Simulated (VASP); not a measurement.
# PaS (F-43m) in VASP: a series of runs

PaS is run at these levels: PBE+U; tasks: single point.

All numbers are computed with VASP 6.6.1; they aren't measurements. Logs are shortened: lines on timing, memory, paths and dates and some standing lists are left out, and cuts for length are marked.

## Step 1: The cell of the first run

Symmetry: F-43m, No. 216, cubic system. Conventional cell: a = 6.254 Å, b = 6.254 Å, c = 6.254 Å, α = 90.00°, β = 90.00°, γ = 90.00°. Within 3.6 Å of Pa (site symmetry -43m) lie 4 S at 2.71 Å. S (site symmetry -43m) has 4 Pa at 2.71 Å within 3.6 Å.

## Step 2: Single point, PBE+U, collinear spin

INCAR reads:

```
PREC = Accurate
ENCUT = 520
EDIFF = 1E-7
ISMEAR = 0
SIGMA = 0.05
LREAL = False
LASPH = True
NELM = 150
ALGO = Normal
ISIF = 2
LWAVE = False
LCHARG = True
ISPIN = 2
MAGMOM = 2 0
LORBIT = 11
LMAXMIX = 6
LDAU = True
LDAUTYPE = 2
LDAUL = 3 -1
LDAUU = 3 0
LDAUJ = 0 0
LDAUPRINT = 1
GGA = PE
LELF = True
LVHAR = True
NBANDS = 20
```

KPOINTS reads:

```
regular mesh
0
Gamma
  8 8 8
```

POSCAR reads:

```
PaS
1.0
    0.0000000000      3.1272486003      3.1272486003
    3.1272486003      0.0000000000      3.1272486003
    3.1272486003      3.1272486003      0.0000000000
Pa S
1 1
Direct
    0.0000000000      0.0000000000      0.0000000000
    0.2500000000      0.2500000000      0.2500000000
```

Potentials or basis: VASP PAW PBE potentials, release 64 (Pa, S).

The run is started by

```
$ cat potpaw_PBE.64/Pa/POTCAR potpaw_PBE.64/S/POTCAR > POTCAR
$ mpirun -np 1 vasp_std > vasp.out
```

OUTCAR:

```text
PREC = Accurate
   ENCUT = 520
   EDIFF = 1E-7
   ISMEAR = 0
   LREAL = False
   LASPH = True
   NELM = 150
   ISIF = 2
   ISPIN = 2
   LORBIT = 11
   GGA = PE

 ion  position               nearest neighbor table
   1  0.000  0.000  0.000-   2 2.71   2 2.71   2 2.71   2 2.71
   2  0.250  0.250  0.250-   1 2.71   1 2.71   1 2.71   1 2.71

  LATTYP: Found a face centered cubic cell.
 ALAT       =     6.2544972006

  Lattice vectors:

 A1 = (   0.0000000000,   3.1272486003,   3.1272486003)
 A2 = (   3.1272486003,   0.0000000000,   3.1272486003)
 A3 = (   3.1272486003,   3.1272486003,   0.0000000000)

Analysis of symmetry for initial positions (statically):
=====================================================================
 Subroutine PRICEL returns:
 Original cell was already a primitive cell.

 Routine SETGRP: Setting up the symmetry group for a
 face centered cubic supercell.

 Subroutine GETGRP returns: Found 24 space group operations
 (whereof 24 operations were pure point group operations)
 out of a pool of 48 trial point group operations.

The static configuration has the point symmetry T_d .

Analysis of symmetry for dynamics (positions and initial velocities):
=====================================================================
 Subroutine PRICEL returns:
 Original cell was already a primitive cell.

 Routine SETGRP: Setting up the symmetry group for a
 face centered cubic supercell.

 Subroutine GETGRP returns: Found 24 space group operations
 (whereof 24 operations were pure point group operations)
 out of a pool of 48 trial point group operations.

The dynamic configuration has the point symmetry T_d .

Analysis of structural, dynamic, and magnetic symmetry:
=====================================================================
 Subroutine PRICEL returns:
 Original cell was already a primitive cell.

 Routine SETGRP: Setting up the symmetry group for a
 face centered cubic supercell.

 Subroutine GETGRP returns: Found 24 space group operations
 (whereof 24 operations were pure point group operations)
 out of a pool of 48 trial point group operations.

The overall configuration has the point symmetry T_d .

 Subroutine INISYM returns: Found 24 space group operations
 (whereof 24 operations are pure point group operations),
 and found     1 'primitive' translations

----------------------------------------------------------------------------------------

                                     Primitive cell

  volume of cell :      61.1670

  direct lattice vectors                    reciprocal lattice vectors
     0.000000000  3.127248600  3.127248600    -0.159884954  0.159884954  0.159884954
     3.127248600  0.000000000  3.127248600     0.159884954 -0.159884954  0.159884954
     3.127248600  3.127248600  0.000000000     0.159884954  0.159884954 -0.159884954

  length of vectors
     4.422597383  4.422597383  4.422597383     0.276928864  0.276928864  0.276928864

  position of ions in fractional coordinates (direct lattice)
     0.000000000  0.000000000  0.000000000
     0.250000000  0.250000000  0.250000000

  ion indices of the primitive-cell ions
   primitive index   ion index
                 1           1
                 2           2

----------------------------------------------------------------------------------------

 KPOINTS: regular mesh

Automatic generation of k-mesh.
 Grid dimensions read from file:
 generate k-points for:    8    8    8

 Generating k-lattice:

  Cartesian coordinates                     Fractional coordinates (reciprocal lattice)
    -0.019985619  0.019985619  0.019985619     0.125000000  0.000000000  0.000000000
[... 58 lines left out ...]
   NELM   =    150;   NELMIN=  2; NELMDL= -5     # of ELM steps
   EDIFF  = 0.1E-06   stopping-criterion for ELM
   LREAL  =      F    real-space projection
   EDIFFG = 0.1E-05   stopping-criterion for IOM
   NSW    =      0    number of steps for IOM
   IBRION =     -1    ionic relax: 0-MD 1-quasi-New 2-CG
   NFREE  =      0    steps in history (QN), initial steepest desc. (CG)
   ISIF   =      2    stress and relaxation
   ISYM   =      2    0-nonsym 1-usesym 2-fastsym
   POTIM  = 0.5000    time-step for ionic-motion
   TEBEG  =    0.0;   TEEND  =   0.0 temperature during run
   PSTRESS=    0.0 pullay stress
   NELECT =      19.0000    total number of electrons
   NUPDOWN=      -1.0000    fix difference up-down
   EMIN   =  10.00;   EMAX   =-10.00  energy-range for DOS
[... 5 lines left out ...]
     AMIX     =   0.40;   BMIX     =  1.00
     AMIX_MAG =   1.60;   BMIX_MAG =  1.00
  volume/ion in A,a.u.               =      30.58       206.39
  Fermi-wavevector in a.u.,A,eV,Ry     =   1.108716  2.095169 16.724976  1.229251
  Thomas-Fermi vector in A             =   2.245247
   LORBIT       =     11    0 simple, 1 ext, 2 COOP (PROOUT), +10 PAW based schemes
 LDA+U is selected, type is set to LDAUTYPE =  2
   angular momentum for each species LDAUL =     3   -1
   U (eV)           for each species LDAUU =   3.0  0.0
   J (eV)           for each species LDAUJ =   0.0  0.0
   GGA     = PE    functional components
   LHFCALC =     F    Hartree Fock is set to
   AEXX    =    0.0000 exact exchange contribution
   IVDW    =     0    specifies the selected vdW correction
   LEPSILON=     F    determine dielectric tensor
   LRPA    =     F    only Hartree local field effects (RPA)
 spin polarized calculation
 Gauss-broadening in eV      SIGMA  =   0.05
  energy-cutoff  :      520.00
  volume of cell :       61.17
 maximum number of plane-waves:      1676
 NGX is ok and might be reduce to    36
   NGX = 17   NGY = 17   NGZ = 17

atom =   1  type =  1  l = 3

 onsite density matrix

spin component  1

  0.0406  0.0000  0.0087 -0.0000  0.0000 -0.0000  0.0000
  0.0000  0.8547  0.0000 -0.0000 -0.0000  0.0000 -0.0000
  0.0087  0.0000  0.0361  0.0000  0.0000  0.0000 -0.0000
 -0.0000 -0.0000  0.0000  0.0473 -0.0000 -0.0000 -0.0000
  0.0000 -0.0000  0.0000 -0.0000  0.0361 -0.0000 -0.0087
 -0.0000  0.0000  0.0000 -0.0000 -0.0000  0.0293 -0.0000
  0.0000 -0.0000 -0.0000 -0.0000 -0.0087 -0.0000  0.0406

spin component  2

  0.0183 -0.0000 -0.0003  0.0000  0.0000 -0.0000  0.0000
 -0.0000  0.0662 -0.0000  0.0000  0.0000  0.0000 -0.0000
 -0.0003 -0.0000  0.0184  0.0000  0.0000  0.0000 -0.0000
  0.0000  0.0000  0.0000  0.0180 -0.0000 -0.0000 -0.0000
  0.0000  0.0000  0.0000 -0.0000  0.0184 -0.0000  0.0003
 -0.0000  0.0000  0.0000 -0.0000 -0.0000  0.0187 -0.0000
  0.0000 -0.0000 -0.0000 -0.0000  0.0003 -0.0000  0.0183

 occupancies and eigenvectors

  o =  0.0180  v =  0.0000  0.0000  0.0000  0.0000  0.0000  0.0000  0.0000  0.0102  0.0000  0.0079 -0.8409 -0.3314 -0.0000  0.4278      0.0000  0.0000  0.0000  0.0000  0.0000  0.0000  0.0000  0.0000  0.0000  0.0000  0.0000  0.0000  0.0000  0.0000
  o =  0.0180  v =  0.0000  0.0000  0.0000  0.0000  0.0000  0.0000  0.0000  0.0012  0.0000  0.0009  0.5412 -0.5150 -0.0000  0.6648      0.0000  0.0000  0.0000  0.0000  0.0000  0.0000  0.0000  0.0000  0.0000  0.0000  0.0000  0.0000  0.0000  0.0000
  o =  0.0180  v =  0.0000  0.0000  0.0000  0.0000  0.0000  0.0000  0.0000  0.7905 -0.0000  0.6123  0.0101  0.0050  0.0000 -0.0065      0.0000  0.0000  0.0000  0.0000  0.0000  0.0000  0.0000  0.0000  0.0000  0.0000  0.0000  0.0000  0.0000  0.0000
  o =  0.0187  v =  0.0000  0.0000  0.0000  0.0000  0.0000  0.0000  0.0000  0.0022 -0.0000 -0.0028 -0.0000 -0.0367  0.9989 -0.0284      0.0000  0.0000  0.0000  0.0000  0.0000  0.0000  0.0000  0.0000  0.0000  0.0000  0.0000  0.0000  0.0000  0.0000
  o =  0.0187  v =  0.0000  0.0000  0.0000  0.0000  0.0000  0.0000  0.0000  0.6124  0.0000 -0.7905 -0.0000  0.0049 -0.0033  0.0038      0.0000  0.0000  0.0000  0.0000  0.0000  0.0000  0.0000  0.0000  0.0000  0.0000  0.0000  0.0000  0.0000  0.0000
  o =  0.0187  v =  0.0000  0.0000  0.0000  0.0000  0.0000  0.0000  0.0000  0.0037  0.0000 -0.0048 -0.0000 -0.7897 -0.0464 -0.6117      0.0000  0.0000  0.0000  0.0000  0.0000  0.0000  0.0000  0.0000  0.0000  0.0000  0.0000  0.0000  0.0000  0.0000
  o =  0.0293  v =  0.0000 -0.0000  0.0000 -0.0000  0.1493  0.9820  0.1156  0.0000  0.0000  0.0000  0.0000  0.0000  0.0000  0.0000      0.0000  0.0000  0.0000  0.0000  0.0000  0.0000  0.0000  0.0000  0.0000  0.0000  0.0000  0.0000  0.0000  0.0000
  o =  0.0293  v = -0.6124  0.0000  0.7906 -0.0000  0.0000 -0.0000  0.0000  0.0000  0.0000  0.0000  0.0000  0.0000  0.0000  0.0000      0.0000  0.0000  0.0000  0.0000  0.0000  0.0000  0.0000  0.0000  0.0000  0.0000  0.0000  0.0000  0.0000  0.0000
  o =  0.0293  v =  0.0000 -0.0000  0.0000  0.0000 -0.7763  0.1888 -0.6014  0.0000  0.0000  0.0000  0.0000  0.0000  0.0000  0.0000      0.0000  0.0000  0.0000  0.0000  0.0000  0.0000  0.0000  0.0000  0.0000  0.0000  0.0000  0.0000  0.0000  0.0000
  o =  0.0473  v =  0.0000 -0.0000 -0.0000 -0.9959 -0.0556 -0.0000  0.0717  0.0000  0.0000  0.0000  0.0000  0.0000  0.0000  0.0000      0.0000  0.0000  0.0000  0.0000  0.0000  0.0000  0.0000  0.0000  0.0000  0.0000  0.0000  0.0000  0.0000  0.0000
  o =  0.0473  v =  0.0000 -0.0000  0.0000  0.0907 -0.6098 -0.0000  0.7873  0.0000  0.0000  0.0000  0.0000  0.0000  0.0000  0.0000      0.0000  0.0000  0.0000  0.0000  0.0000  0.0000  0.0000  0.0000  0.0000  0.0000  0.0000  0.0000  0.0000  0.0000
  o =  0.0473  v = -0.7906  0.0000 -0.6124  0.0000 -0.0000  0.0000 -0.0000  0.0000  0.0000  0.0000  0.0000  0.0000  0.0000  0.0000      0.0000  0.0000  0.0000  0.0000  0.0000  0.0000  0.0000  0.0000  0.0000  0.0000  0.0000  0.0000  0.0000  0.0000
  o =  0.0662  v =  0.0000  0.0000  0.0000  0.0000  0.0000  0.0000  0.0000  0.0000 -1.0000 -0.0000 -0.0000 -0.0000 -0.0000  0.0000      0.0000  0.0000  0.0000  0.0000  0.0000  0.0000  0.0000  0.0000  0.0000  0.0000  0.0000  0.0000  0.0000  0.0000
  o =  0.8547  v =  0.0000  1.0000 -0.0000 -0.0000 -0.0000  0.0000  0.0000  0.0000  0.0000  0.0000  0.0000  0.0000  0.0000  0.0000      0.0000  0.0000  0.0000  0.0000  0.0000  0.0000  0.0000  0.0000  0.0000  0.0000  0.0000  0.0000  0.0000  0.0000

 number of electron      18.9999998 magnetization       1.1677296

 Free energy of the ion-electron system (eV)
  ---------------------------------------------------
  ext. energy  EPLUGINS =         0.00000000
  ---------------------------------------------------
  free energy    TOTEN  =       -13.66605622 eV

  energy without entropy =      -13.66409453  energy(sigma->0) =      -13.66507538

 E-fermi :   7.3224     XC(G=0):  -9.5054

 val. band max:        7.3159860207   @ k =  -0.3750   0.1250   0.0000
 cond. band min:       7.3347243924   @ k =  -0.1250   0.1250   0.0000
 fundamental gap:      0.0187383717
 Fermi energy:         7.3224212324

 spin component 1

 k-point     1 :       0.0000    0.0000    0.0000
  band No.  band energies     occupation
      1     -36.2689      1.00000
      2     -12.5447      1.00000
      3     -12.5447      1.00000
      4     -12.5446      1.00000
      5      -7.2868      1.00000
      6       1.8338      1.00000
[... 1097 lines left out ...]
     19      11.6179      0.00000
     20      11.7146      0.00000

 [... further k-points ...]

------------------------ aborting loop because EDIFF is reached ----------------------------------------

  FORCE on cell =-STRESS in cart. coord.  units (eV):
  Direction    XX          YY          ZZ          XY          YZ          ZX
  --------------------------------------------------------------------------------------
  -------------------------------------------------------------------------------------
  Total       -0.5641425     -0.5641425     -0.5641425     -0.0000000     -0.0000000      0.0000000
  in kB      -14.7768604    -14.7768604    -14.7768604     -0.0000000     -0.0000000      0.0000000
  external PRESSURE =     -14.7768604 kB  Pullay stress =       0.0000000 kB

 VOLUME and BASIS-vectors are now :
 -----------------------------------------------------------------------------
  energy-cutoff  :      520.00
  volume of cell :       61.17
      direct lattice vectors                 reciprocal lattice vectors
     0.000000000  3.127248600  3.127248600    -0.159884954  0.159884954  0.159884954
     3.127248600  0.000000000  3.127248600     0.159884954 -0.159884954  0.159884954
     3.127248600  3.127248600  0.000000000     0.159884954  0.159884954 -0.159884954

 POSITION                                       TOTAL-FORCE (eV/Angst)
 -----------------------------------------------------------------------------------
      0.00000      0.00000      0.00000        -0.000000     -0.000000      0.000000
      1.56362      1.56362      1.56362         0.000000      0.000000     -0.000000
 -----------------------------------------------------------------------------------
    total drift:                                0.000000      0.000000      0.000000

  FREE ENERGIE OF THE ION-ELECTRON SYSTEM (eV)
  ---------------------------------------------------
  free  energy   TOTEN  =       -13.6660562243 eV

  energy  without entropy=      -13.6640945348  energy(sigma->0) =      -13.66507538

 total charge

# of ion       s       p       d       f       tot
--------------------------------------------------
    1        2.132   5.876   1.191   1.252  10.450
    2        1.328   2.442   0.000   0.000   3.770
--------------------------------------------------
tot          3.460   8.318   1.191   1.252  14.220

 magnetization (x)

# of ion       s       p       d       f       tot
--------------------------------------------------
    1        0.016   0.015   0.130   0.905   1.066
    2       -0.008  -0.030   0.000   0.000  -0.038
--------------------------------------------------
tot          0.008  -0.016   0.130   0.905   1.028
```

It took 1.9 min on 1 thread of Intel Xeon Platinum 8559C (Emerald Rapids), shared host; peak memory 0.27 GiB.

Results:

- Free energy: -13.6661 eV
- Pressure: -1.5 GPa
- Net moment: 1.17 μB per cell
- Site moments: Pa +1.07; S -0.04 μB
- Valence electrons inside the program's atomic spheres: Pa 10.45; S 3.77

Eigenvalues of the final occupation matrices:
```
    site  spin  trace                         eigenvalues
site 1 f     1   1.08  0.03 0.03 0.03 0.05 0.05 0.05 0.85
site 1 f     2   0.18  0.02 0.02 0.02 0.02 0.02 0.02 0.07
```

Caveat: spin-orbit coupling is left out, which moves the levels of the heavy elements.

(Part 1 of 3 ends here.)
